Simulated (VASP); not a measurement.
# SnO2 (C2/m) in VASP: a series of runs

Runs on SnO2. Level: LDA. Tasks: single point.

Everything below comes from runs of VASP 6.6.1. Logs are shortened: lines on timing, memory, paths and dates and some standing lists are left out, and cuts for length are marked.

## Step 1: The cell of the first run

It takes space group C2/m (No. 12, monoclinic). The conventional cell has a = 5.723 Å, b = 3.112 Å, c = 4.505 Å, α = 90.00°, β = 115.05°, γ = 90.00°. Sn (site symmetry 2/m) has 6 O at 2.06 to 2.14 Å within 2.7 Å. Within 2.9 Å of O (site symmetry m) lie 3 Sn at 2.06 to 2.14 Å and 6 O at 2.65 to 2.88 Å.

## Step 2: Single point, LDA (strain -0.0300 x Voigt [1, -1, 0, 0, 0, 0])

The input, INCAR:

```
ALGO     = Normal         # electronic algorithm
EDIFF    = 1E-6           # SCF threshold, eV
ENCUT    = 520            # plane-wave cutoff, eV
GGA      = CA             # functional
ISIF     = 2              # what is computed and relaxed
ISMEAR   = 0              # smearing method
LASPH    = T              # aspherical terms in the spheres
LCHARG   = F              # write CHGCAR
LREAL    = F              # projectors in reciprocal space
LWAVE    = F              # write WAVECAR
NBANDS   = 20             # bands
NELM     = 100            # most SCF steps
PREC     = Accurate       # precision mode
SIGMA    = 0.05           # smearing width, eV
```

The input, KPOINTS:

```
k-points
0
Gamma
  12 12 12
```

The input, POSCAR:

```
SnO2
1.0
    1.5557982208      0.9538017910      4.0813809037
   -1.5557982208      0.9538017910      4.0813809037
    0.0000000000     -1.9076035820      4.0813809037
Sn O
1 2
Direct
    0.5000000000      0.5000000000      0.5000000000
    0.2451905456      0.2451905456      0.2451905456
    0.7548094544      0.7548094544      0.7548094544
```

Potentials or basis: VASP PAW LDA potentials, release 64 (Sn_d, O).

Launch:

```console
> cat potpaw_LDA.64/Sn_d/POTCAR potpaw_LDA.64/O/POTCAR > POTCAR
> mpirun -np 1 vasp_std > vasp.out
```

OUTCAR:

```text
EDIFF = 1E-6
   ENCUT = 520
   GGA = CA
   ISIF = 2
   ISMEAR = 0
   LASPH = T
   LREAL = F
   NELM = 100
   PREC = Accurate

 ion  position               nearest neighbor table
   1  0.500  0.500  0.500-   2 2.06   2 2.06   3 2.06   3 2.06   2 2.14   3 2.14
   2  0.245  0.245  0.245-   1 2.06   1 2.06   1 2.14
   3  0.755  0.755  0.755-   1 2.06   1 2.06   1 2.14

  LATTYP: Found a base centered monoclinic cell.
 ALAT       =     5.7228107460
 B/A-ratio  =     0.5437182147
 C/A-ratio  =     0.7872315527
 COS(beta)  =    -0.4234247626

  Lattice vectors:

 A1 = (   1.5557982208,   2.8614053730,   0.0000000000)
 A2 = (  -1.5557982208,   2.8614053730,   0.0000000000)
 A3 = (   0.0000000000,  -1.9076035820,   4.0813809037)

Analysis of symmetry for initial positions (statically):
=====================================================================
 Subroutine PRICEL returns:
 Original cell was already a primitive cell.

 Routine SETGRP: Setting up the symmetry group for a
 base centered monoclinic supercell.

 Subroutine GETGRP returns: Found  4 space group operations
 (whereof  4 operations were pure point group operations)
 out of a pool of  4 trial point group operations.

The static configuration has the point symmetry C_2h.

Analysis of symmetry for dynamics (positions and initial velocities):
=====================================================================
 Subroutine PRICEL returns:
 Original cell was already a primitive cell.

 Routine SETGRP: Setting up the symmetry group for a
 base centered monoclinic supercell.

 Subroutine GETGRP returns: Found  4 space group operations
 (whereof  4 operations were pure point group operations)
 out of a pool of  4 trial point group operations.

The dynamic configuration has the point symmetry C_2h.

 Subroutine INISYM returns: Found  4 space group operations
 (whereof  4 operations are pure point group operations),
 and found     1 'primitive' translations

----------------------------------------------------------------------------------------

                                     Primitive cell

  volume of cell :      36.3387

  direct lattice vectors                    reciprocal lattice vectors
     1.555798221  0.953801791  4.081380904     0.321378437  0.174739310  0.081671704
    -1.555798221  0.953801791  4.081380904    -0.321378437  0.174739310  0.081671704
     0.000000000 -1.907603582  4.081380904     0.000000000 -0.349478620  0.081671704

  length of vectors
     4.470784723  4.470784723  4.505177189     0.374817547  0.374817547  0.358894933

  position of ions in fractional coordinates (direct lattice)
     0.500000000  0.500000000  0.500000000
     0.245190546  0.245190546  0.245190546
     0.754809454  0.754809454  0.754809454

  ion indices of the primitive-cell ions
   primitive index   ion index
                 1           1
                 2           2
                 3           3

----------------------------------------------------------------------------------------

 KPOINTS: k-points

Automatic generation of k-mesh.
 Grid dimensions read from file:
 generate k-points for:   12   12   12

 Generating k-lattice:

  Cartesian coordinates                     Fractional coordinates (reciprocal lattice)
     0.026781536  0.014561609  0.006805975     0.083333333  0.000000000 -0.000000000
    -0.026781536  0.014561609  0.006805975     0.000000000  0.083333333 -0.000000000
     0.000000000 -0.029123218  0.006805975    -0.000000000 -0.000000000  0.083333333

  Length of vectors
     0.031234796  0.031234796  0.029907911

  Shift w.r.t. Gamma in fractional coordinates (k-lattice)
     0.000000000  0.000000000  0.000000000

 Subroutine IBZKPT returns following result:
 ===========================================

 Found    476 irreducible k-points:

 Following reciprocal coordinates:
            Coordinates               Weight
  0.000000  0.000000  0.000000      1.000000
  0.083333  0.000000 -0.000000      4.000000
  0.166667  0.000000 -0.000000      4.000000
  0.250000  0.000000 -0.000000      4.000000
  0.333333  0.000000 -0.000000      4.000000
  0.416667  0.000000 -0.000000      4.000000
[... 16 lines left out ...]
  0.500000  0.166667  0.000000      4.000000
 -0.416667  0.166667  0.000000      4.000000
 [... further k-points ...]
   k-points           NKPTS =    476   k-points in BZ     NKDIM =    476   number of bands    NBANDS=     20
   number of dos      NEDOS =    301   number of ions     NIONS =      3
   total plane-waves  NPLWV =  46656
   dimension x,y,z NGX =    36 NGY =   36 NGZ =   36
   dimension x,y,z NGXF=    72 NGYF=   72 NGZF=   72
   ions per type =               1   2
   NGX,Y,Z   is equivalent  to a cutoff of  13.39, 13.39, 13.28 a.u.
   NGXF,Y,Z  is equivalent  to a cutoff of  26.77, 26.77, 26.57 a.u.
 SYSTEM =  unknown system
   PREC   = accura    normal or accurate (medium, high low for compatibility)
   ISTART =      0    job   : 0-new  1-cont  2-samecut
   ICHARG =      2    charge: 1-file 2-atom 10-const
   ISPIN  =      1    spin polarized calculation?
   LNONCOLLINEAR =      F non collinear calculations
   LSORBIT =      F    spin-orbit coupling
   LASPH  =      T    aspherical Exc in radial PAW
   ENCUT  =  520.0 eV  38.22 Ry    6.18 a.u.   8.31  8.31  8.38*2*pi/ulx,y,z
   NELM   =    100;   NELMIN=  2; NELMDL= -5     # of ELM steps
   EDIFF  = 0.1E-05   stopping-criterion for ELM
   LREAL  =      F    real-space projection
   EDIFFG = 0.1E-04   stopping-criterion for IOM
   NSW    =      0    number of steps for IOM
   IBRION =     -1    ionic relax: 0-MD 1-quasi-New 2-CG
   NFREE  =      0    steps in history (QN), initial steepest desc. (CG)
   ISIF   =      2    stress and relaxation
   ISYM   =      2    0-nonsym 1-usesym 2-fastsym
   POTIM  = 0.5000    time-step for ionic-motion
   TEBEG  =    0.0;   TEEND  =   0.0 temperature during run
   PSTRESS=    0.0 pullay stress
   NELECT =      26.0000    total number of electrons
   NUPDOWN=      -1.0000    fix difference up-down
   EMIN   =  10.00;   EMAX   =-10.00  energy-range for DOS
   EFERMI =   0.00;   METHOD = LEGACY
   ISMEAR =     0;   SIGMA  =   0.05  broadening in eV -4-tet -1-fermi 0-gaus
   EFERMI_NEDOS =   21; number of points for ismear=-14 and -15
   IALGO  =     38    algorithm
   IMIX   =      4    mixing-type and parameters
     AMIX     =   0.40;   BMIX     =  1.00
     AMIX_MAG =   1.60;   BMIX_MAG =  1.00
  volume/ion in A,a.u.               =      12.11        81.74
  Fermi-wavevector in a.u.,A,eV,Ry     =   1.464230  2.766994 29.170483  2.143970
  Thomas-Fermi vector in A             =   2.580231
   LORBIT       =      0    0 simple, 1 ext, 2 COOP (PROOUT), +10 PAW based schemes
   GGA     = CA    functional components
   LHFCALC =     F    Hartree Fock is set to
   AEXX    =    0.0000 exact exchange contribution
   IVDW    =     0    specifies the selected vdW correction
   LEPSILON=     F    determine dielectric tensor
   LRPA    =     F    only Hartree local field effects (RPA)
 non-spin polarized calculation
 Gauss-broadening in eV      SIGMA  =   0.05
  energy-cutoff  :      520.00
  volume of cell :       36.34
 maximum number of plane-waves:       994
 NGX is ok and might be reduce to    36

 number of electron      26.0000001 magnetization

 Free energy of the ion-electron system (eV)
  ---------------------------------------------------
  ext. energy  EPLUGINS =         0.00000000
  ---------------------------------------------------
  free energy    TOTEN  =       -20.50921470 eV

  energy without entropy =      -20.50921470  energy(sigma->0) =      -20.50921470

 E-fermi :   5.8952     XC(G=0): -11.6912

 val. band max:        5.6246060633   @ k =   0.5000   0.5000  -0.0000
 cond. band min:       7.0901739117   @ k =   0.0000   0.0000   0.0000
 fundamental gap:      1.4655678484
 Fermi energy:         5.8951965937

 k-point     1 :       0.0000    0.0000    0.0000
  band No.  band energies     occupation
      1     -14.8124      2.00000
      2     -14.4772      2.00000
      3     -14.4223      2.00000
      4     -14.2199      2.00000
      5     -14.2074      2.00000
      6     -12.9339      2.00000
[... 12 lines left out ...]
     19      21.7389      0.00000
     20      22.8490      0.00000

 k-point     2 :       0.0833    0.0000   -0.0000
  band No.  band energies     occupation
      1     -14.7632      2.00000
      2     -14.5137      2.00000
      3     -14.4425      2.00000
      4     -14.2335      2.00000
      5     -14.2086      2.00000
      6     -12.8894      2.00000
[... 12 lines left out ...]
     19      21.1374      0.00000
     20      22.0669      0.00000

 k-point     3 :       0.1667    0.0000   -0.0000
  band No.  band energies     occupation
      1     -14.7156      2.00000
      2     -14.6287      2.00000
      3     -14.4037      2.00000
      4     -14.2602      2.00000
      5     -14.2051      2.00000
      6     -12.7346      2.00000
[... 12 lines left out ...]
     19      20.0818      0.00000
     20      22.0900      0.00000

 k-point     4 :       0.2500    0.0000   -0.0000
  band No.  band energies     occupation
      1     -14.9613      2.00000
      2     -14.4828      2.00000
      3     -14.3640      2.00000
      4     -14.2776      2.00000
      5     -14.1825      2.00000
      6     -12.4447      2.00000
[... 429 lines left out ...]
 k-point    23 :       0.5000    0.1667    0.0000
  band No.  band energies     occupation
      1     -15.2082      2.00000
      2     -14.5859      2.00000
      3     -14.3436      2.00000
      4     -14.2012      2.00000
      5     -14.1425      2.00000
      6     -11.2107      2.00000
[... 12 lines left out ...]
     19      19.7740      0.00000
     20      20.9213      0.00000

 k-point    24 :      -0.4167    0.1667    0.0000
  band No.  band energies     occupation
      1     -15.2765      2.00000
      2     -14.5419      2.00000
      3     -14.3558      2.00000
      4     -14.1896      2.00000
      5     -14.1268      2.00000
      6     -11.0597      2.00000
[... 12 lines left out ...]
     19      19.3860      0.00000
     20      20.8540      0.00000

 [... further k-points ...]

------------------------ aborting loop because EDIFF is reached ----------------------------------------

  FORCE on cell =-STRESS in cart. coord.  units (eV):
  Direction    XX          YY          ZZ          XY          YZ          ZX
  --------------------------------------------------------------------------------------
  -------------------------------------------------------------------------------------
  Total        2.1945685     -1.2058104      0.1338913      0.0000000     -0.0706083      0.0000000
  in kB       96.7586795    -53.1642662      5.9032771      0.0000000     -3.1131259      0.0000000
  external PRESSURE =      16.4992301 kB  Pullay stress =       0.0000000 kB

 VOLUME and BASIS-vectors are now :
 -----------------------------------------------------------------------------
  energy-cutoff  :      520.00
  volume of cell :       36.34
      direct lattice vectors                 reciprocal lattice vectors
     1.555798221  0.953801791  4.081380904     0.321378437  0.174739310  0.081671704
    -1.555798221  0.953801791  4.081380904    -0.321378437  0.174739310  0.081671704
     0.000000000 -1.907603582  4.081380904     0.000000000 -0.349478620  0.081671704

 POSITION                                       TOTAL-FORCE (eV/Angst)
 -----------------------------------------------------------------------------------
      0.00000      0.00000      6.12207        -0.000000      0.000000      0.000000
      0.00000      0.00000      3.00215         0.000000      0.098835      0.091356
      0.00000      0.00000      9.24199         0.000000     -0.098835     -0.091356
 -----------------------------------------------------------------------------------
    total drift:                               -0.000000     -0.000000      0.000000

  FREE ENERGIE OF THE ION-ELECTRON SYSTEM (eV)
  ---------------------------------------------------
  free  energy   TOTEN  =       -20.5092147001 eV

  energy  without entropy=      -20.5092147001  energy(sigma->0) =      -20.50921470
```

It took 4.5 min on 1 thread of Intel Xeon 6975P-C (Granite Rapids), shared host; peak memory 0.42 GiB.

Results:

```
Free energy            : -20.5092 eV
Pressure               : 1.6 GPa
Largest force          : 0.135 eV/Å
Band gap on the k mesh : 1.47 eV (least direct gap 1.55 eV)
```

Forces on the atoms (eV/Å):
```
Sn   0.000  0.000  0.000
O    0.000  0.099  0.091
O    0.000 -0.099 -0.091
```

Stress tensor (GPa, compression positive):
```
 9.68  0.00  0.00
 0.00 -5.32 -0.31
 0.00 -0.31  0.59
```

Caveat: the cell differs from its parent crystal (strain -0.0300 x Voigt [1, -1, 0, 0, 0, 0]); the stress differs along the axes, from -5 to 10 GPa; spin-orbit coupling is left out, which moves the levels of the heavy elements. A k mesh can miss the band edges.

## Step 3: Single point, LDA (strain +0.0200 x Voigt [1, -1, 0, 0, 0, 0])

The input, INCAR:

```
SYSTEM = SnO2
  PREC = Accurate
  ENCUT = 520
  EDIFF = 1E-7
  ISMEAR = 0
  SIGMA = 0.05
  LREAL = .FALSE.
  LASPH = .TRUE.
  NELM = 80
  ALGO = Normal
  ISIF = 2
  LWAVE = .FALSE.
  LCHARG = .FALSE.
  NBANDS = 20
```

The input, KPOINTS:

```
Automatic mesh
0
G
  12 12 12
  0 0 0
```

The input, POSCAR:

```
SnO2
1.0
    1.6359940054      0.9075007332      4.0813809037
   -1.6359940054      0.9075007332      4.0813809037
    0.0000000000     -1.8150014664      4.0813809037
Sn O
1 2
Direct
    0.5000000000      0.5000000000      0.5000000000
    0.2451905456      0.2451905456      0.2451905456
    0.7548094544      0.7548094544      0.7548094544
```

Potentials or basis: VASP PAW LDA potentials, release 64 (Sn_d, O).

Launch:

```console
> cat potpaw_LDA.64/Sn_d/POTCAR potpaw_LDA.64/O/POTCAR > POTCAR
> mpirun -np 1 vasp_std > vasp.out
```

It took 4.5 min on 1 thread of Intel Xeon 6975P-C (Granite Rapids), shared host; peak memory 0.42 GiB.

The run converged. Its results:

```
Free energy            : -20.5380 eV
Pressure               : 1.3 GPa
Largest force          : 0.130 eV/Å
Band gap on the k mesh : 1.56 eV
```

Forces in eV/Å, atoms in the order of the input:
```
Sn   0.000  0.000  0.000
O    0.000 -0.105  0.077
O    0.000  0.105 -0.077
```

Stress tensor (GPa, compression positive):
```
-3.14  0.00  0.00
 0.00  6.58 -0.11
 0.00 -0.11  0.46
```

Levels at points of the mesh, in eV from the valence-band top:
```
           k point  band 9  band 10  band 11  band 12  band 13  band 14  band 15  band 16  band 17  band 18
(0.00, 0.00, 0.00)   -1.71    -1.64    -1.50    -1.37     0.00     1.56     5.19    10.12    10.87    13.50
(0.50, 0.00, 0.00)   -4.59    -3.40    -2.18    -1.36    -1.08     5.53     8.00     9.56    12.53    13.06
(0.50, 0.50, 0.00)   -5.22    -4.09    -1.03    -0.69    -0.17     4.59     6.41    10.96    11.25    12.46
(0.00, 0.00, 0.50)   -4.52    -3.69    -2.18    -1.36    -1.26     5.41     7.57    10.00    12.57    12.62
(0.50, 0.00, 0.50)   -5.28    -3.78    -1.16    -0.55     0.00     4.84     6.80    10.77    10.84    13.05
(0.50, 0.50, 0.50)   -2.39    -2.01    -1.89    -1.28    -1.14     3.78     5.85    10.76    11.49    14.45
```

Caveat: the cell differs from its parent crystal (strain +0.0200 x Voigt [1, -1, 0, 0, 0, 0]); the stress differs along the axes, from -3 to 7 GPa; spin-orbit coupling is left out, which moves the levels of the heavy elements.
